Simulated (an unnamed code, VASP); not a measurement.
SnO in VASP and in the unnamed code

Contents of INCAR:

```
PREC = Accurate ; ENCUT = 520
EDIFF = 1E-6 ; ISMEAR = 0
SIGMA = 0.15 ; LREAL = F
LASPH = T ; NELM = 60
ALGO = Normal ; ISIF = 2
LWAVE = F ; LCHARG = T
GGA = PE ; LELF = T
LVHAR = T ; NBANDS = 28
```

The input KPOINTS:

```
regular mesh
0
Gamma
  12 12 10
```

Contents of POSCAR:

```
SnO
1.0
    3.8020000000      0.0095050000      0.0000000000
    0.0095050000      3.8020000000      0.0000000000
    0.0000000000      0.0000000000      4.8360000000
Sn O
2 2
Direct
    0.0000000000      0.5000000000      0.2385000000
    0.5000000000      0.0000000000      0.7615000000
    0.0000000000      0.0000000000      0.0000000000
    0.5000000000      0.5000000000      0.0000000000
```

Input for the unnamed code:

```yaml
crystal:
  lattice:
    - [3.802, 0.009505, 0.0]
    - [0.009505, 3.802, 0.0]
    - [0.0, 0.0, 4.836]
  atoms:
    - { symbol: Sn, position: [0.0, 0.5, 0.2385] }
    - { symbol: Sn, position: [0.5, 0.0, 0.7615] }
    - { symbol: O, position: [0.0, 0.0, 0.0] }
    - { symbol: O, position: [0.5, 0.5, 0.0] }
basis:
  ecutwfc: 420
kpoints:
  mp_grid: { grid: [12, 12, 10] }
hamiltonian:
  xc: pbe
scf:
  occupations: { method: gaussian, width: 0.15 }
output:
  forces: true
  stress: true
  eigenvalues: true
  write_density: true
  write_potential: true
  elf: true
  volumetric_format: npy
```

Change from the starting cell: strain +0.0050 x Voigt [0, 0, 0, 0, 0, 1], atoms carried along.

Alike in both runs: task single point; functional PBE; k mesh 12 × 12 × 10; occupations gaussian, width 0.15 eV; no spin polarisation.

|  | VASP | unnamed code |
| --- | --- | --- |
| version | VASP 6.6.1 | unnamed code |
| potentials or method | VASP PAW PBE potentials, release 64 (Sn_d, O) | scalar-relativistic, plane waves, PAW |
| plane-wave cutoff (eV) | 520 | 420 |
| valence electrons in the cell | 40 | 40 |

```csv
,VASP,unnamed code,unnamed code less VASP
gap on the k mesh at the Fermi level (eV),none,none,-
pressure (GPa),4.4,4.2,-0.24
"traceless stress, the component that is largest in VASP (GPa)",-0.80,-0.82,-0.019
rms of the force components (eV/Å),0.179,0.144,-0.0349
```

Atom by atom the forces differ by 0.035 eV/Å (rms over components). A gap of «none» marks a metal or a gap that the smearing closes. With one functional, cell and mesh, what is left measures potentials, basis and numerics.

Time and hardware:

|  | VASP | unnamed code |
| --- | --- | --- |
| wall time | not given | 15 s |
| run on | 1 core | 1 thread |
| processor | Intel Xeon 8259CL | Intel Xeon 6975P-C (Granite Rapids) |
| launch command | `mpirun -np 1 vasp_std > vasp.out` | `dft run input.yaml --threads 1 --pin off --max-ram 2560MiB --backend cpu --events-out ev --progress --plain --runs-dir out` |

Each run was timed once on a shared host, so it is rough. A time includes anything else that the run computed. The unnamed code was a development build. These times show the scale of the cost.
